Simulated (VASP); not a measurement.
Wanted: the native input for a VASP 6.6.1 run.

```
Task                   : single point
Functional             : r2SCAN
Potentials or basis    : VASP PAW PBE potentials, release 64 (Si, Sn_d)
Cutoff                 : 520 eV
k mesh                 : 1 × 1 × 1
Occupations            : fermi-dirac, width 0.05 eV
Spin                   : no spin polarisation
Dipole correction      : no
Further INCAR settings : LREAL = Auto; ALGO = Normal; EDIFF = 1e-06; NBANDS = 226
```

Crystal: Si13Sn3.

```
Si Sn
1.0
    11.27387    0.00000    0.00000
     0.00000   11.27387    0.00000
     0.00000    0.00000   11.27387
Si Sn
52 12
Direct
  0.00348 0.97990 0.01888
  0.98877 0.98769 0.48853
  0.99106 0.51876 0.01520
  0.00907 0.51086 0.49174
  0.50140 0.97244 0.99799
  0.49919 0.99615 0.49887
  0.50623 0.51877 0.98651
  0.50446 0.50614 0.49899
  0.11354 0.10998 0.14372
  0.12215 0.63190 0.13207
  0.12889 0.63167 0.62260
  0.62330 0.12338 0.61760
  0.62843 0.62831 0.12342
  0.62334 0.63037 0.62409
  0.25971 0.26180 0.48840
  0.24888 0.74266 0.00406
  0.25216 0.74975 0.49702
  0.74360 0.24035 0.48986
  0.75050 0.75202 0.00102
  0.74946 0.74692 0.50020
  0.38058 0.38194 0.61634
  0.37064 0.86753 0.12677
  0.38615 0.86087 0.61348
  0.88317 0.38648 0.13947
  0.87541 0.86350 0.13265
  0.87103 0.86872 0.62316
  0.24695 0.99232 0.25664
  0.23985 0.51483 0.25903
  0.26310 0.51455 0.73826
  0.76100 0.98351 0.25979
  0.73712 0.98661 0.73932
  0.75325 0.50562 0.25506
  0.74180 0.51896 0.75329
  0.36620 0.11463 0.38433
  0.37455 0.62738 0.37608
  0.37708 0.63521 0.86886
  0.87238 0.12022 0.37325
  0.87770 0.62931 0.37511
  0.87069 0.63021 0.87992
  0.99872 0.24873 0.25798
  0.00019 0.74865 0.25300
  0.99663 0.74660 0.75283
  0.51134 0.26312 0.73384
  0.49978 0.74820 0.24998
  0.50187 0.74842 0.74481
  0.12723 0.37861 0.37299
  0.12266 0.86846 0.37509
  0.11700 0.85781 0.88905
  0.63426 0.38381 0.38373
  0.61833 0.39384 0.86104
  0.62610 0.87079 0.37696
  0.62421 0.86320 0.86992
  0.12716 0.12195 0.60151
  0.62769 0.10315 0.12779
  0.24176 0.23997 0.01261
  0.74754 0.26897 0.00015
  0.37746 0.39863 0.12774
  0.86121 0.38889 0.61264
  0.24960 0.97647 0.74739
  0.39499 0.12269 0.86991
  0.87218 0.10063 0.88015
  0.99757 0.25253 0.74851
  0.50045 0.24885 0.26715
  0.12672 0.40193 0.87912
```

These files were run (other wordings do the same):

POSCAR

```
Si13Sn3
1.0
   11.2738700000      0.0000000000      0.0000000000
    0.0000000000     11.2738700000      0.0000000000
    0.0000000000      0.0000000000     11.2738700000
Si Sn
52 12
Direct
    0.0034820000      0.9799000000      0.0188800000
    0.9887730000      0.9876910000      0.4885300000
    0.9910650000      0.5187620000      0.0151950000
    0.0090660000      0.5108600000      0.4917360000
    0.5014000000      0.9724350000      0.9979900000
    0.4991890000      0.9961460000      0.4988740000
    0.5062290000      0.5187660000      0.9865130000
    0.5044600000      0.5061370000      0.4989860000
    0.1135450000      0.1099820000      0.1437200000
    0.1221530000      0.6319000000      0.1320700000
    0.1288920000      0.6316710000      0.6226030000
    0.6233030000      0.1233780000      0.6175990000
    0.6284270000      0.6283130000      0.1234160000
    0.6233430000      0.6303690000      0.6240930000
    0.2597080000      0.2618040000      0.4883970000
    0.2488800000      0.7426610000      0.0040640000
    0.2521550000      0.7497520000      0.4970250000
    0.7435970000      0.2403500000      0.4898620000
    0.7504990000      0.7520190000      0.0010220000
    0.7494640000      0.7469220000      0.5001970000
    0.3805800000      0.3819400000      0.6163380000
    0.3706370000      0.8675320000      0.1267680000
    0.3861450000      0.8608730000      0.6134800000
    0.8831710000      0.3864770000      0.1394730000
    0.8754060000      0.8634990000      0.1326480000
    0.8710250000      0.8687180000      0.6231650000
    0.2469480000      0.9923230000      0.2566360000
    0.2398460000      0.5148290000      0.2590330000
    0.2630950000      0.5145450000      0.7382590000
    0.7609980000      0.9835140000      0.2597890000
    0.7371190000      0.9866090000      0.7393190000
    0.7532470000      0.5056150000      0.2550600000
    0.7417960000      0.5189570000      0.7532910000
    0.3662030000      0.1146250000      0.3843310000
    0.3745450000      0.6273830000      0.3760790000
    0.3770790000      0.6352100000      0.8688600000
    0.8723820000      0.1202230000      0.3732470000
    0.8777010000      0.6293120000      0.3751080000
    0.8706950000      0.6302060000      0.8799180000
    0.9987250000      0.2487270000      0.2579830000
    0.0001920000      0.7486500000      0.2530000000
    0.9966320000      0.7465980000      0.7528270000
    0.5113370000      0.2631220000      0.7338420000
    0.4997820000      0.7482010000      0.2499810000
    0.5018720000      0.7484240000      0.7448120000
    0.1272350000      0.3786080000      0.3729850000
    0.1226550000      0.8684630000      0.3750930000
    0.1170040000      0.8578150000      0.8890490000
    0.6342650000      0.3838060000      0.3837340000
    0.6183280000      0.3938400000      0.8610400000
    0.6260960000      0.8707870000      0.3769640000
    0.6242150000      0.8632030000      0.8699200000
    0.1271580000      0.1219500000      0.6015080000
    0.6276860000      0.1031510000      0.1277880000
    0.2417640000      0.2399730000      0.0126080000
    0.7475430000      0.2689730000      0.0001500000
    0.3774620000      0.3986340000      0.1277360000
    0.8612120000      0.3888930000      0.6126430000
    0.2496000000      0.9764660000      0.7473880000
    0.3949890000      0.1226950000      0.8699090000
    0.8721810000      0.1006270000      0.8801460000
    0.9975680000      0.2525290000      0.7485070000
    0.5004470000      0.2488480000      0.2671520000
    0.1267220000      0.4019310000      0.8791230000
```

INCAR.step1

```
PREC = Accurate
ENCUT = 520
ISMEAR = -1
SIGMA = 0.05
LREAL = Auto
LASPH = T
NELM = 60
NBANDS = 226
GGA = PE
ALGO = Normal
EDIFF = 1E-4
LWAVE = T
LCHARG = F
```

INCAR.step2

```
PREC = Accurate
ENCUT = 520
EDIFF = 1E-6
ISMEAR = -1
SIGMA = 0.05
LREAL = Auto
LASPH = T
NELM = 60
ALGO = Normal
ISIF = 2
LWAVE = F
LCHARG = F
METAGGA = R2SCAN
LMIXTAU = T
NBANDS = 226
ISTART = 1
```

KPOINTS

```
Automatic mesh
0
Gamma
  1 1 1
```

Potentials or basis: VASP PAW PBE potentials, release 64 (Si, Sn_d).

Run with:

```bash
$ cat potpaw_PBE.64/Si/POTCAR potpaw_PBE.64/Sn_d/POTCAR > POTCAR
$ cp INCAR.step1 INCAR
$ mpirun -np 1 vasp_gam > vasp.out
$ cp INCAR.step2 INCAR
$ mpirun -np 1 vasp_gam > vasp.out
```

Results of the run:

| Property | Result |
| --- | --- |
| Pressure | 0.7 GPa |
| Largest force | 0.169 eV/Å |

Caveat: the k points lie up to 0.56 Å⁻¹ apart; the PAW data sets were made with another functional, which shifts forces and pressure a little.

Run time: 42 min on 1 thread of Intel Xeon 8481C, on a shared host, peak memory 1.3 GiB.
